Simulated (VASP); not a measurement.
# Ir (I4/mmm) in VASP: notebook

The runs below take Ir through single point, with LDA.

All numbers are computed with VASP 6.6.1; they aren't measurements. Logs are shortened: lines on timing, memory, paths and dates and some standing lists are left out, and cuts for length are marked.

## (1) The cell of the first run

Symmetry: I4/mmm, No. 139, tetragonal system. Conventional cell: a = 2.933 Å, b = 2.933 Å, c = 3.046 Å, α = 90.00°, β = 90.00°, γ = 90.00°. Within 3.4 Å of Ir (site symmetry 4/mmm) lie 14 Ir at 2.57 to 3.05 Å.

## (2) Single point, LDA (13.10 Å³/atom)

INCAR

```
PREC = Accurate
ENCUT = 560
EDIFF = 1E-6
ISMEAR = 0
SIGMA = 0.15
LREAL = False
LASPH = True
NELM = 120
ALGO = Normal
ISIF = 2
LWAVE = False
LCHARG = False
NBANDS = 14
GGA_COMPAT = False
```

KPOINTS

```
regular mesh
0
Gamma
  22 22 22
```

POSCAR

```
Ir
1.0
    0.0000000000      2.0738013558      1.5227923356
    2.0738013558      0.0000000000      1.5227923356
    2.0738013558      2.0738013558      0.0000000000
Ir
1
Direct
    0.0000000000      0.0000000000      0.0000000000
```

Potentials or basis: VASP PAW LDA potentials, release 64 (Ir_sv_GW).

Launch:

```sh
cat potpaw_LDA.64/Ir_sv_GW/POTCAR > POTCAR
mpirun -np 1 vasp_std > vasp.out
```

OUTCAR:

```text
PREC = Accurate
   ENCUT = 560
   EDIFF = 1E-6
   ISMEAR = 0
   LREAL = False
   LASPH = True
   NELM = 120
   ISIF = 2

 ion  position               nearest neighbor table
   1  0.000  0.000  0.000-

  LATTYP: Found a body centered tetragonal cell.
 ALAT       =     2.9327980030
 C/A-ratio  =     1.0384570189

  Lattice vectors:

 A1 = (   0.0000000000,  -2.0738013558,  -1.5227923356)
 A2 = (   0.0000000000,   2.0738013558,  -1.5227923356)
 A3 = (   2.0738013558,   0.0000000000,   1.5227923356)

Analysis of symmetry for initial positions (statically):
=====================================================================
 Subroutine PRICEL returns:
 Original cell was already a primitive cell.

 Routine SETGRP: Setting up the symmetry group for a
 body centered tetragonal supercell.

 Subroutine GETGRP returns: Found 16 space group operations
 (whereof 16 operations were pure point group operations)
 out of a pool of 16 trial point group operations.

The static configuration has the point symmetry D_4h.

Analysis of symmetry for dynamics (positions and initial velocities):
=====================================================================
 Subroutine PRICEL returns:
 Original cell was already a primitive cell.

 Routine SETGRP: Setting up the symmetry group for a
 body centered tetragonal supercell.

 Subroutine GETGRP returns: Found 16 space group operations
 (whereof 16 operations were pure point group operations)
 out of a pool of 16 trial point group operations.

The dynamic configuration has the point symmetry D_4h.

 Subroutine INISYM returns: Found 16 space group operations
 (whereof 16 operations are pure point group operations),
 and found     1 'primitive' translations

----------------------------------------------------------------------------------------

                                     Primitive cell

  volume of cell :      13.0980

  direct lattice vectors                    reciprocal lattice vectors
     0.000000000  2.073801356  1.522792336    -0.241103131  0.241103131  0.328344180
     2.073801356  0.000000000  1.522792336     0.241103131 -0.241103131  0.328344180
     2.073801356  2.073801356  0.000000000     0.241103131  0.241103131 -0.328344180

  length of vectors
     2.572848336  2.572848336  2.932798003     0.473361743  0.473361743  0.473361743

  position of ions in fractional coordinates (direct lattice)
     0.000000000  0.000000000  0.000000000

  ion indices of the primitive-cell ions
   primitive index   ion index
                 1           1

----------------------------------------------------------------------------------------

 KPOINTS: regular mesh

Automatic generation of k-mesh.
 Grid dimensions read from file:
 generate k-points for:   22   22   22

 Generating k-lattice:

  Cartesian coordinates                     Fractional coordinates (reciprocal lattice)
    -0.010959233  0.010959233  0.014924735     0.045454545  0.000000000  0.000000000
     0.010959233 -0.010959233  0.014924735     0.000000000  0.045454545  0.000000000
     0.010959233  0.010959233 -0.014924735     0.000000000  0.000000000  0.045454545

  Length of vectors
     0.021516443  0.021516443  0.021516443

  Shift w.r.t. Gamma in fractional coordinates (k-lattice)
     0.000000000  0.000000000  0.000000000

 Subroutine IBZKPT returns following result:
 ===========================================

 Found    834 irreducible k-points:

 Following reciprocal coordinates:
            Coordinates               Weight
  0.000000  0.000000  0.000000      1.000000
  0.045455  0.000000  0.000000      8.000000
  0.090909  0.000000  0.000000      8.000000
  0.136364  0.000000  0.000000      8.000000
  0.181818 -0.000000  0.000000      8.000000
  0.227273  0.000000  0.000000      8.000000
[... 16 lines left out ...]
  0.500000  0.045455  0.000000      8.000000
 -0.454545  0.045455  0.000000      8.000000
 [... further k-points ...]
   k-points           NKPTS =    834   k-points in BZ     NKDIM =    834   number of bands    NBANDS=     14
   number of dos      NEDOS =    301   number of ions     NIONS =      1
   total plane-waves  NPLWV =   9600
   dimension x,y,z NGX =    20 NGY =   20 NGZ =   24
   dimension x,y,z NGXF=    40 NGYF=   40 NGZF=   48
   ions per type =               1
   NGX,Y,Z   is equivalent  to a cutoff of  12.92, 12.92, 13.60 a.u.
   NGXF,Y,Z  is equivalent  to a cutoff of  25.85, 25.85, 27.21 a.u.
 SYSTEM =  unknown system
   PREC   = accura    normal or accurate (medium, high low for compatibility)
   ISTART =      0    job   : 0-new  1-cont  2-samecut
   ICHARG =      2    charge: 1-file 2-atom 10-const
   ISPIN  =      1    spin polarized calculation?
   LNONCOLLINEAR =      F non collinear calculations
   LSORBIT =      F    spin-orbit coupling
   LASPH  =      T    aspherical Exc in radial PAW
   ENCUT  =  560.0 eV  41.16 Ry    6.42 a.u.   4.96  4.96  5.66*2*pi/ulx,y,z
   NELM   =    120;   NELMIN=  2; NELMDL= -5     # of ELM steps
   EDIFF  = 0.1E-05   stopping-criterion for ELM
   LREAL  =      F    real-space projection
   EDIFFG = 0.1E-04   stopping-criterion for IOM
   NSW    =      0    number of steps for IOM
   IBRION =     -1    ionic relax: 0-MD 1-quasi-New 2-CG
   NFREE  =      0    steps in history (QN), initial steepest desc. (CG)
   ISIF   =      2    stress and relaxation
   ISYM   =      2    0-nonsym 1-usesym 2-fastsym
   POTIM  = 0.5000    time-step for ionic-motion
   TEBEG  =    0.0;   TEEND  =   0.0 temperature during run
   PSTRESS=    0.0 pullay stress
   NELECT =      17.0000    total number of electrons
   NUPDOWN=      -1.0000    fix difference up-down
   EMIN   =  10.00;   EMAX   =-10.00  energy-range for DOS
   EFERMI =   0.00;   METHOD = LEGACY
   ISMEAR =     0;   SIGMA  =   0.15  broadening in eV -4-tet -1-fermi 0-gaus
   EFERMI_NEDOS =   21; number of points for ismear=-14 and -15
   IALGO  =     38    algorithm
   IMIX   =      4    mixing-type and parameters
     AMIX     =   0.40;   BMIX     =  1.00
     AMIX_MAG =   1.60;   BMIX_MAG =  1.00
  volume/ion in A,a.u.               =      13.10        88.39
  Fermi-wavevector in a.u.,A,eV,Ry     =   1.785759  3.374595 43.388090  3.188935
  Thomas-Fermi vector in A             =   2.849478
   LORBIT       =      0    0 simple, 1 ext, 2 COOP (PROOUT), +10 PAW based schemes
   GGA     = CA    functional components
   LHFCALC =     F    Hartree Fock is set to
   AEXX    =    0.0000 exact exchange contribution
   IVDW    =     0    specifies the selected vdW correction
   LEPSILON=     F    determine dielectric tensor
   LRPA    =     F    only Hartree local field effects (RPA)
 non-spin polarized calculation
 Gauss-broadening in eV      SIGMA  =   0.15
  energy-cutoff  :      560.00
  volume of cell :       13.10
 maximum number of plane-waves:       410
   NGX =  9   NGY =  9   NGZ = 11

 number of electron      17.0000000 magnetization

 Free energy of the ion-electron system (eV)
  ---------------------------------------------------
  ext. energy  EPLUGINS =         0.00000000
  ---------------------------------------------------
  free energy    TOTEN  =       -10.11641657 eV

  energy without entropy =      -10.09574210  energy(sigma->0) =      -10.10607933

 E-fermi :  13.9436     XC(G=0): -15.2673

 val. band max:       13.9420043178   @ k =   0.5000   0.0909   0.3182
 cond. band min:      13.9459113595   @ k =  -0.4545   0.1364   0.4091
 fundamental gap:      0.0039070417
 Fermi energy:        13.9436477217

 k-point     1 :       0.0000    0.0000    0.0000
  band No.  band energies     occupation
      1     -78.3709      2.00000
      2     -34.9978      2.00000
      3     -34.9978      2.00000
      4     -34.8759      2.00000
      5       2.3120      2.00000
      6       9.6003      2.00000
      7       9.6003      2.00000
      8      10.0199      2.00000
      9      12.8753      2.00000
     10      13.6170      1.99793
     11      29.5128      0.00000
     12      30.3600      0.00000
     13      30.3600      0.00000
     14      42.8918      0.00000

 k-point     2 :       0.0455    0.0000    0.0000
  band No.  band energies     occupation
      1     -78.3689      2.00000
      2     -35.0106      2.00000
      3     -35.0050      2.00000
      4     -34.8862      2.00000
      5       2.4181      2.00000
      6       9.5995      2.00000
      7       9.6155      2.00000
      8      10.0493      2.00000
      9      12.8213      2.00000
     10      13.5913      1.99910
     11      29.6613      0.00000
     12      30.4831      0.00000
     13      30.5276      0.00000
     14      41.4344      0.00000

 k-point     3 :       0.0909    0.0000    0.0000
  band No.  band energies     occupation
      1     -78.3629      2.00000
      2     -35.0584      2.00000
      3     -35.0260      2.00000
      4     -34.9051      2.00000
      5       2.7284      2.00000
      6       9.5583      2.00000
      7       9.5902      2.00000
      8      10.2449      2.00000
      9      12.6749      2.00000
     10      13.5387      1.99987
     11      30.0151      0.00000
     12      30.8423      0.00000
     13      31.0225      0.00000
     14      39.7274      0.00000

 k-point     4 :       0.1364    0.0000    0.0000
  band No.  band energies     occupation
      1     -78.3533      2.00000
      2     -35.1502      2.00000
      3     -35.0590      2.00000
      4     -34.9174      2.00000
      5       3.2165      2.00000
      6       9.3732      2.00000
      7       9.5584      2.00000
      8      10.6736      2.00000
      9      12.4978      2.00000
     10      13.4960      1.99998
     11      30.3492      0.00000
     12      31.3263      0.00000
     13      31.8223      0.00000
     14      38.4003      0.00000

 k-point     5 :       0.1818   -0.0000    0.0000
  band No.  band energies     occupation
      1     -78.3404      2.00000
      2     -35.2756      2.00000
      3     -35.1008      2.00000
      4     -34.9228      2.00000
      5       3.8304      2.00000
      6       9.1162      2.00000
      7       9.5108      2.00000
      8      11.2922      2.00000
      9      12.3806      2.00000
     10      13.4801      1.99999
     11      30.4116      0.00000
[... 276 lines left out ...]
 k-point    22 :       0.4545    0.0455    0.0000
  band No.  band energies     occupation
      1     -78.2667      2.00000
      2     -35.9880      2.00000
      3     -35.3462      2.00000
      4     -34.9430      2.00000
      5       5.4413      2.00000
      6       7.8966      2.00000
      7      12.2725      2.00000
      8      12.7343      2.00000
      9      14.8176      0.00000
     10      16.3503      0.00000
     11      23.5704      0.00000
     12      27.0986      0.00000
     13      32.0597      0.00000
     14      37.7730      0.00000

 k-point    23 :       0.5000    0.0455    0.0000
  band No.  band energies     occupation
      1     -78.2647      2.00000
      2     -36.0106      2.00000
      3     -35.3529      2.00000
      4     -34.9434      2.00000
      5       5.4169      2.00000
      6       7.8579      2.00000
      7      12.4605      2.00000
      8      12.7909      2.00000
      9      15.0493      0.00000
     10      16.5680      0.00000
     11      23.0730      0.00000
     12      26.9367      0.00000
     13      31.7156      0.00000
     14      37.5177      0.00000

 k-point    24 :      -0.4545    0.0455    0.0000
  band No.  band energies     occupation
      1     -78.2664      2.00000
      2     -35.9922      2.00000
      3     -35.3457      2.00000
      4     -34.9433      2.00000
      5       5.4384      2.00000
      6       7.8884      2.00000
      7      12.1229      2.00000
      8      13.0140      2.00000
      9      14.7939      0.00000
     10      16.3296      0.00000
     11      23.5014      0.00000
     12      27.0464      0.00000
     13      32.0899      0.00000
     14      37.6433      0.00000

 [... further k-points ...]

------------------------ aborting loop because EDIFF is reached ----------------------------------------

  FORCE on cell =-STRESS in cart. coord.  units (eV):
  Direction    XX          YY          ZZ          XY          YZ          ZX
  --------------------------------------------------------------------------------------
  -------------------------------------------------------------------------------------
  Total        2.3638649      2.3638649      4.8758223      0.0000000      0.0000000     -0.0000000
  in kB      289.1533603    289.1533603    596.4217380      0.0000000      0.0000000     -0.0000000
  external PRESSURE =     391.5761529 kB  Pullay stress =       0.0000000 kB

 VOLUME and BASIS-vectors are now :
 -----------------------------------------------------------------------------
  energy-cutoff  :      560.00
  volume of cell :       13.10
      direct lattice vectors                 reciprocal lattice vectors
     0.000000000  2.073801356  1.522792336    -0.241103131  0.241103131  0.328344180
     2.073801356  0.000000000  1.522792336     0.241103131 -0.241103131  0.328344180
     2.073801356  2.073801356  0.000000000     0.241103131  0.241103131 -0.328344180

 POSITION                                       TOTAL-FORCE (eV/Angst)
 -----------------------------------------------------------------------------------
      0.00000      0.00000      0.00000         0.000000      0.000000     -0.000000
 -----------------------------------------------------------------------------------
    total drift:                                0.000000     -0.000000     -0.000000

  FREE ENERGIE OF THE ION-ELECTRON SYSTEM (eV)
  ---------------------------------------------------
  free  energy   TOTEN  =       -10.1164165667 eV

  energy  without entropy=      -10.0957420957  energy(sigma->0) =      -10.10607933
```

Wall time 2.2 min (1 thread of AMD EPYC 7R13 (Zen 3), shared host); peak memory 0.25 GiB.

What came out:

| Item | Value |
| --- | --- |
| Free energy | -10.1164 eV |
| Pressure | 39.2 GPa |
| Band gap on the k mesh | zero (an odd number of electrons rules out a gap without spin polarisation) |

Levels at points of the mesh, in eV from the Fermi level:
```
           k point  band 4  band 5  band 6  band 7  band 8  band 9  band 10  band 11  band 12  band 13
(0.00, 0.00, 0.00)  -48.82  -11.63   -4.34   -4.34   -3.92   -1.07    -0.33    15.57    16.42    16.42
(0.50, 0.00, 0.00)  -48.87   -8.62   -6.19   -1.13   -0.25   -0.02     2.64     9.16    12.70    17.93
(0.50, 0.50, 0.00)  -49.64   -8.27   -8.23    1.70    1.91    1.91     7.50     8.67     8.67    16.51
(0.50, 0.00, 0.50)  -48.96   -8.57   -6.66   -0.39    0.02    0.10     2.79     9.53    12.44    17.02
```

Caveat: the stress differs along the axes, from 29 to 60 GPa; spin-orbit coupling is left out, which moves the levels of the heavy elements.

## (3) Single point, LDA (13.47 Å³/atom)

This run uses another cell than the first one, of 13.47 Å³/atom.

INCAR

```
  ALGO = Normal
  EDIFF = 1E-6
  ENCUT = 560
  GGA = CA
  GGA_COMPAT = F
  ISIF = 2
  ISMEAR = 0
  LASPH = T
  LCHARG = F
  LREAL = F
  LWAVE = F
  NBANDS = 14
  NELM = 120
  PREC = Accurate
  SIGMA = 0.15
```

KPOINTS

```
k-points
0
Gamma
  22 22 22
```

POSCAR

```
Ir
1.0
    0.0000000000      2.1476513608      1.4597586300
    2.1476513608      0.0000000000      1.4597586300
    2.1476513608      2.1476513608      0.0000000000
Ir
1
Direct
    0.0000000000      0.0000000000      0.0000000000
```

Potentials or basis: VASP PAW LDA potentials, release 64 (Ir_sv_GW).

Launch:

```sh
cat potpaw_LDA.64/Ir_sv_GW/POTCAR > POTCAR
mpirun -np 1 vasp_std > vasp.out
```

OUTCAR:

```text
EDIFF = 1E-6
   ENCUT = 560
   GGA = CA
   ISIF = 2
   ISMEAR = 0
   LASPH = T
   LREAL = F
   NELM = 120
   PREC = Accurate

 ion  position               nearest neighbor table
   1  0.000  0.000  0.000-

  LATTYP: Found a body centered tetragonal cell.
 ALAT       =     3.0372376817
 C/A-ratio  =     0.9612409584

  Lattice vectors:

 A1 = (   0.0000000000,  -2.1476513608,  -1.4597586300)
 A2 = (   0.0000000000,   2.1476513608,  -1.4597586300)
 A3 = (   2.1476513608,   0.0000000000,   1.4597586300)

Analysis of symmetry for initial positions (statically):
=====================================================================
 Subroutine PRICEL returns:
 Original cell was already a primitive cell.

 Routine SETGRP: Setting up the symmetry group for a
 body centered tetragonal supercell.

 Subroutine GETGRP returns: Found 16 space group operations
 (whereof 16 operations were pure point group operations)
 out of a pool of 16 trial point group operations.

The static configuration has the point symmetry D_4h.

Analysis of symmetry for dynamics (positions and initial velocities):
=====================================================================
[... 171 lines left out ...]
      7       9.4949      2.00000
      8       9.4949      2.00000
      9      12.3237      2.00000
     10      13.1232      1.97449
     11      29.2507      0.00000
     12      29.2507      0.00000
     13      30.1676      0.00000
     14      42.0619      0.00000
[... 377 lines left out ...]
      1     -78.7622      2.00000
      2     -36.4511      2.00000
      3     -35.7731      2.00000
      4     -35.5208      2.00000
      5       5.2220      2.00000
      6       7.2665      2.00000
      7      11.9265      2.00000
      8      12.6065      2.00000
      9      14.3968      0.00000
     10      15.7515      0.00000
     11      22.9264      0.00000
     12      26.3834      0.00000
     13      30.5834      0.00000
     14      37.6911      0.00000

 [... further k-points ...]

------------------------ aborting loop because EDIFF is reached ----------------------------------------

  FORCE on cell =-STRESS in cart. coord.  units (eV):
  Direction    XX          YY          ZZ          XY          YZ          ZX
  --------------------------------------------------------------------------------------
  -------------------------------------------------------------------------------------
  Total        2.8531333      2.8531333      0.5728413      0.0000000      0.0000000     -0.0000000
  in kB      339.4642466    339.4642466     68.1563504      0.0000000      0.0000000     -0.0000000
  external PRESSURE =     249.0282812 kB  Pullay stress =       0.0000000 kB

 VOLUME and BASIS-vectors are now :
 -----------------------------------------------------------------------------
  energy-cutoff  :      560.00
  volume of cell :       13.47
      direct lattice vectors                 reciprocal lattice vectors
     0.000000000  2.147651361  1.459758630    -0.232812462  0.232812462  0.342522380
     2.147651361  0.000000000  1.459758630     0.232812462 -0.232812462  0.342522380
     2.147651361  2.147651361  0.000000000     0.232812462  0.232812462 -0.342522380

 POSITION                                       TOTAL-FORCE (eV/Angst)
 -----------------------------------------------------------------------------------
      0.00000      0.00000      0.00000         0.000000      0.000000      0.000000
 -----------------------------------------------------------------------------------
    total drift:                                0.000000     -0.000000     -0.000000

  FREE ENERGIE OF THE ION-ELECTRON SYSTEM (eV)
  ---------------------------------------------------
  free  energy   TOTEN  =       -10.1944391930 eV

  energy  without entropy=      -10.1720814049  energy(sigma->0) =      -10.18326030
```

OSZICAR:

```text
N       E                     dE             d eps       ncg     rms          rms(c)
DAV:   1     0.117132976110E+03    0.11713E+03   -0.11968E+04 23918   0.135E+03
DAV:   2    -0.948064834401E+01   -0.12661E+03   -0.12148E+03 29154   0.407E+02
DAV:   3    -0.111890847610E+02   -0.17084E+01   -0.17006E+01 26076   0.448E+01
DAV:   4    -0.111916351301E+02   -0.25504E-02   -0.25502E-02 28386   0.212E+00
DAV:   5    -0.111916406623E+02   -0.55322E-05   -0.55324E-05 26136   0.911E-02    0.730E+01
DAV:   6    -0.102912550899E+02    0.90039E+00   -0.11402E+00 23934   0.114E+01    0.397E+01
DAV:   7    -0.102112657651E+02    0.79989E-01   -0.36554E-01 26646   0.600E+00    0.656E+00
DAV:   8    -0.101946036357E+02    0.16662E-01   -0.58740E-02 23892   0.302E+00    0.673E-01
DAV:   9    -0.101945536923E+02    0.49943E-04   -0.67629E-04 27384   0.314E-01    0.317E-01
DAV:  10    -0.101944413659E+02    0.11233E-03   -0.20393E-04 25278   0.206E-01    0.214E-01
DAV:  11    -0.101944392110E+02    0.21549E-05   -0.74699E-06 26436   0.340E-02    0.123E-02
DAV:  12    -0.101944391930E+02    0.18019E-07   -0.18262E-07 12828   0.581E-03
   1 F= -.10194439E+02 E0= -.10183260E+02  d E =-.223578E-01
```

Wall time 2.9 min (1 thread of AMD EPYC 7R43 (Zen 3), shared host); peak memory 0.25 GiB.

Results:

```
Free energy            : -10.1944 eV
Pressure               : 24.9 GPa
Band gap on the k mesh : zero (an odd number of electrons rules out a gap without spin polarisation)
```

Stress tensor (GPa, compression positive):
```
33.95  0.00  0.00
 0.00 33.95  0.00
 0.00  0.00  6.82
```

Caveat: the stress differs along the axes, from 7 to 34 GPa; spin-orbit coupling is left out, which moves the levels of the heavy elements.
